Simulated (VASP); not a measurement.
# CuI (F-43m) in VASP: further runs, part 2 of 2

VASP 6.6.1.

## Step 3: Relaxation of cell and atoms, r2SCAN, target pressure 2 GPa, at which the enthalpy is minimised

This run uses another cell than the first one, of 27.32 Å³/atom.

POSCAR

```
CuI
1.0
    3.0116971668      3.0116971668      0.0000000000
   -3.0116971668      3.0116971668      0.0000000000
    0.0000000000      3.0116971668      3.0116971668
Cu I
1 1
Direct
    0.7500000000      0.2500000000      0.5000000000
    0.0000000000      0.0000000000      0.0000000000
```

INCAR.step1

```
SYSTEM = CuI
PREC = Accurate ; ENCUT = 600
ISMEAR = 0 ; SIGMA = 0.01
LREAL = .FALSE. ; LASPH = .TRUE.
NELM = 60 ; GGA = PE
ALGO = Normal ; EDIFF = 1E-4
LWAVE = .TRUE. ; LCHARG = .FALSE.
```

INCAR.step2

```
SYSTEM = CuI
PREC = Accurate ; ENCUT = 600
EDIFF = 1E-6 ; ISMEAR = 0
SIGMA = 0.01 ; LREAL = .FALSE.
LASPH = .TRUE. ; NELM = 60
ALGO = Normal ; ISIF = 3
LWAVE = .FALSE. ; LCHARG = .FALSE.
METAGGA = R2SCAN ; LMIXTAU = .TRUE.
IBRION = 2 ; NSW = 100
EDIFFG = -0.002 ; PSTRESS = 20.0
ISTART = 1
```

KPOINTS

```
regular mesh
0
G
  6 6 6
  0 0 0
```

Potentials or basis: VASP PAW PBE potentials, release 64 (Cu, I).

Launch:

```sh
$ cat potpaw_PBE.64/Cu/POTCAR potpaw_PBE.64/I/POTCAR > POTCAR
$ cp INCAR.step1 INCAR
$ mpirun -np 1 vasp_std > vasp.out
$ cp INCAR.step2 INCAR
$ mpirun -np 1 vasp_std > vasp.out
```

OUTCAR:

```text
SYSTEM = CuI
   PREC = Accurate
   ENCUT = 600
   EDIFF = 1E-6
   ISMEAR = 0
   LREAL = .FALSE.
   LASPH = .TRUE.
   NELM = 60
   ISIF = 3
   METAGGA = R2SCAN
   IBRION = 2
   NSW = 100
   EDIFFG = -0.002
   PSTRESS = 20.0
   ISTART = 1

 ion  position               nearest neighbor table
   1  0.750  0.250  0.500-   2 2.61   2 2.61   2 2.61   2 2.61
   2  0.000  0.000  0.000-   1 2.61   1 2.61   1 2.61   1 2.61

  LATTYP: Found a face centered cubic cell.
 ALAT       =     6.0233943336

  Lattice vectors:

 A1 = (   0.0000000000,   3.0116971668,   3.0116971668)
 A2 = (   3.0116971668,   0.0000000000,   3.0116971668)
 A3 = (   3.0116971668,   3.0116971668,   0.0000000000)

Analysis of symmetry for initial positions (statically):
=====================================================================
 Subroutine PRICEL returns:
[... 279 lines left out ...]

 number of electron      17.9999992 magnetization

------------------------ aborting loop because EDIFF is reached ----------------------------------------
[... 71 lines left out ...]
--------------------------------------- Ionic step       12  -------------------------------------------

 number of electron      17.9999992 magnetization

 Free energy of the ion-electron system (eV)
  ---------------------------------------------------
  ext. energy  EPLUGINS =         0.00000000
  ---------------------------------------------------
  free energy    TOTEN  =       -35.78206245 eV

  energy without entropy =      -35.78206245  energy(sigma->0) =      -35.78206245

 E-fermi :   4.9891     XC(G=0):  -9.7535

 val. band max:        4.9443868064   @ k =   0.0000   0.0000   0.0000
 cond. band min:       6.7459854634   @ k =   0.0000   0.0000   0.0000
 fundamental gap:      1.8015986570
 Fermi energy:         4.9890710698

 k-point     1 :       0.0000    0.0000    0.0000
  band No.  band energies     occupation
      1      -9.9270      2.00000
      2       0.8520      2.00000
      3       0.8521      2.00000
      4       0.8521      2.00000
      5       2.8389      2.00000
      6       2.8390      2.00000
      7       4.9442      2.00000
      8       4.9443      2.00000
      9       4.9444      2.00000
     10       6.7460      0.00000
     11      10.1106      0.00000
     12      10.1106      0.00000
     13      10.1106      0.00000
[... 271 lines left out ...]
  energy  without entropy=      -35.7820624498  energy(sigma->0) =      -35.78206245

  enthalpy is  TOTEN    =       -35.1277426479 eV   P V=        0.6543198019

 reached required accuracy - stopping structural energy minimisation
```

OUTCAR.step1:

```text
SYSTEM = CuI
   PREC = Accurate
   ENCUT = 600
   ISMEAR = 0
   LREAL = .FALSE.
   LASPH = .TRUE.
[... 467 lines left out ...]
      1.50585      4.51755      1.50585        -0.000000      0.000000      0.000000
      0.00000      0.00000      0.00000         0.000000     -0.000000      0.000000
 -----------------------------------------------------------------------------------
    total drift:                               -0.000001      0.000000     -0.000000

  FREE ENERGIE OF THE ION-ELECTRON SYSTEM (eV)
  ---------------------------------------------------
  free  energy   TOTEN  =        -5.5542495899 eV

  energy  without entropy=       -5.5542495899  energy(sigma->0) =       -5.55424959
```

Run time: 6.4 min. Hardware: 1 thread of Intel Xeon 8481C, shared host; peak memory 0.23 GiB.

Results:

- Free energy: -35.7821 eV
- Relaxed volume: 26.21 Å³/atom
- Relaxed cell: a = 4.201 Å, b = 4.201 Å, c = 4.201 Å, α = 60.00°, β = 60.00°, γ = 90.00°
- Space group after relaxing (to 0.1 Å): F-43m (No. 216)
- Energy change on relaxing (the run minimises the enthalpy): +6.5 meV/atom
- Ionic steps: 12
- Pressure after relaxing: 2.0 GPa
- Band gap on the k mesh: 1.80 eV

Step by step:
```tsv
step	energy change (eV)	largest force (eV/Å)	pressure (GPa)	volume (Å³)
1	0.0000	0.0000	-0.06	54.63
2	0.0203	0.0000	2.42	51.90
3	0.0136	0.0000	2.01	52.37
4	0.0131	0.0000	1.95	52.42
5	0.0131	0.0000	2.07	52.42
6	0.0131	0.0000	1.94	52.42
7	0.0131	0.0000	1.98	52.42
8	0.0131	0.0000	1.98	52.42
9	0.0131	0.0000	1.98	52.42
10	0.0131	0.0000	1.98	52.42
11	0.0131	0.0000	1.99	52.42
12	0.0131	0.0000	1.99	52.42
```

Final structure:
```
CELL_PARAMETERS angstrom
2.97039 2.97039 0.00000
-2.97039 2.97039 0.00000
0.00000 2.97039 2.97039
ATOMIC_POSITIONS crystal
Cu 0.75000 0.25000 0.50000
I 0.00000 0.00000 0.00000
```

Caveat: the cell is relaxed towards a set pressure, so the run minimises the enthalpy, not the energy; the PAW data sets were made with another functional, which shifts forces and pressure a little; spin-orbit coupling is left out, which moves the levels of the heavy elements.

## Step 4: Single point, r2SCAN

This run uses another cell than the first one, of 26.24 Å³/atom.

POSCAR

```
CuI
1.0
    2.9713969591      2.9713969591      0.0000000000
   -2.9713969591      2.9713969591      0.0000000000
    0.0000000000      2.9713969591      2.9713969591
Cu I
1 1
Direct
    0.7500000000      0.2500000000      0.5000000000
    0.0000000000      0.0000000000      0.0000000000
```

INCAR.step1

```
ALGO = Normal
EDIFF = 1E-4
ENCUT = 520
GGA = PE
ISMEAR = 0
LASPH = True
LCHARG = False
LREAL = False
LWAVE = True
NBANDS = 16
NELM = 60
PREC = Accurate
SIGMA = 0.01
```

INCAR.step2

```
ALGO = Normal
EDIFF = 1E-7
ENCUT = 520
ISIF = 2
ISMEAR = 0
ISTART = 1
LASPH = True
LCHARG = False
LMIXTAU = True
LREAL = False
LWAVE = False
METAGGA = R2SCAN
NBANDS = 16
NELM = 60
PREC = Accurate
SIGMA = 0.01
```

KPOINTS

```
k-points
0
Gamma
  6 6 6
```

Launch:

```sh
$ cat potpaw_PBE.64/Cu/POTCAR potpaw_PBE.64/I/POTCAR > POTCAR
$ cp INCAR.step1 INCAR
$ mpirun -np 1 vasp_std > vasp.out
$ cp INCAR.step2 INCAR
$ mpirun -np 1 vasp_std > vasp.out
```

It took 25 s on 1 thread of Intel Xeon 8481C, shared host; peak memory 0.19 GiB.

It converged, with:

```
Free energy            : -35.7807 eV
Pressure               : 1.9 GPa
Band gap on the k mesh : 1.80 eV
```

Levels at points of the mesh, in eV from the valence-band top:
| k point | band 7 | band 8 | band 9 | band 10 | band 11 | band 12 |
| --- | --- | --- | --- | --- | --- | --- |
| (0.00, 0.00, 0.00) | 0.00 | 0.00 | 0.00 | 1.80 | 5.17 | 5.17 |
| (0.50, 0.00, 0.00) | -2.03 | -0.82 | -0.82 | 2.60 | 5.70 | 5.70 |
| (0.50, 0.50, 0.00) | -2.00 | -1.72 | -1.72 | 2.82 | 3.14 | 10.26 |

Caveat: the PAW data sets were made with another functional, which shifts forces and pressure a little; spin-orbit coupling is left out, which moves the levels of the heavy elements.

## Step 5: Single point, r2SCAN

This run uses another cell than the first one, of 22.31 Å³/atom.

POSCAR

```
CuI
1.0
    2.8150653620      2.8150653620      0.0000000000
   -2.8150653620      2.8150653620      0.0000000000
    0.0000000000      2.8150653620      2.8150653620
Cu I
1 1
Direct
    0.7500000000      0.2500000000      0.5000000000
    0.0000000000      0.0000000000      0.0000000000
```

INCAR.step1

```
PREC = Accurate ; ENCUT = 520
ISMEAR = 0 ; SIGMA = 0.01
LREAL = F ; LASPH = T
NELM = 60 ; NBANDS = 16
GGA = PE ; ALGO = Normal
EDIFF = 1E-4 ; LWAVE = T
LCHARG = F
```

INCAR.step2

```
PREC = Accurate ; ENCUT = 520
EDIFF = 1E-6 ; ISMEAR = 0
SIGMA = 0.01 ; LREAL = F
LASPH = T ; NELM = 60
ALGO = Normal ; ISIF = 2
LWAVE = F ; LCHARG = F
METAGGA = R2SCAN ; LMIXTAU = T
NBANDS = 16 ; ISTART = 1
```

KPOINTS

```
regular mesh
0
Gamma
  6 6 6
```

Launch:

```sh
$ cat potpaw_PBE.64/Cu/POTCAR potpaw_PBE.64/I/POTCAR > POTCAR
$ cp INCAR.step1 INCAR
$ mpirun -np 1 vasp_std > vasp.out
$ cp INCAR.step2 INCAR
$ mpirun -np 1 vasp_std > vasp.out
```

Run time: 25 s. Hardware: 1 thread of Intel Xeon 8481C, shared host; peak memory 0.17 GiB.

The run converged. Its results:

* Free energy: -35.4133 eV
* Pressure: 14.8 GPa
* Band gap on the k mesh: 2.38 eV

Levels at points of the mesh, in eV from the valence-band top:
| k point | band 6 | band 7 | band 8 | band 9 | band 10 | band 11 | band 12 | band 13 |
| --- | --- | --- | --- | --- | --- | --- | --- | --- |
| (0.00, 0.00, 0.00) | -3.00 | 0.00 | 0.00 | 0.00 | 2.38 | 4.90 | 4.90 | 4.90 |
| (0.50, 0.00, 0.00) | -2.96 | -2.90 | -1.16 | -1.16 | 2.73 | 5.51 | 5.51 | 7.90 |
| (0.50, 0.50, 0.00) | -2.87 | -2.86 | -2.48 | -2.48 | 2.45 | 2.91 | 11.63 | 11.63 |

Caveat: the cell stands under pressure; the PAW data sets were made with another functional, which shifts forces and pressure a little; spin-orbit coupling is left out, which moves the levels of the heavy elements. r2SCAN opens gaps a little over a GGA but as a rule still falls short of measured ones.

## Step 6: Summary

```tsv
task	cell	cutoff (eV)	gap on the mesh (eV)	pressure (GPa)
single point	a = 4.332 Å, angles 60.0, 60.0, 90.0°, 2 atoms	520	1.53	-2.0
relaxation of cell and atoms	relaxed to 2 GPa from a = 4.259 Å, angles 60.0, 60.0, 90.0°, 2 atoms	600	1.80	2.0
single point	a = 4.202 Å, angles 60.0, 60.0, 90.0°, 2 atoms	520	1.80	1.9
single point	a = 3.981 Å, angles 60.0, 60.0, 90.0°, 2 atoms	520	2.38	14.8
```

Alike in all rows: level r2SCAN; potentials or basis VASP PAW PBE potentials, release 64 (Cu, I); no spin polarisation; k mesh 6 × 6 × 6; smearing gaussian 0.01 eV.

Caveats: the PAW data sets were made with another functional, which shifts forces and pressure a little; spin-orbit coupling is left out, which moves the levels of the heavy elements; the cell is relaxed towards a set pressure, so the run minimises the enthalpy, not the energy (at least some runs); the cell stands under pressure (at least some runs).

Absolute energies hang on the potentials; compare differences alone.
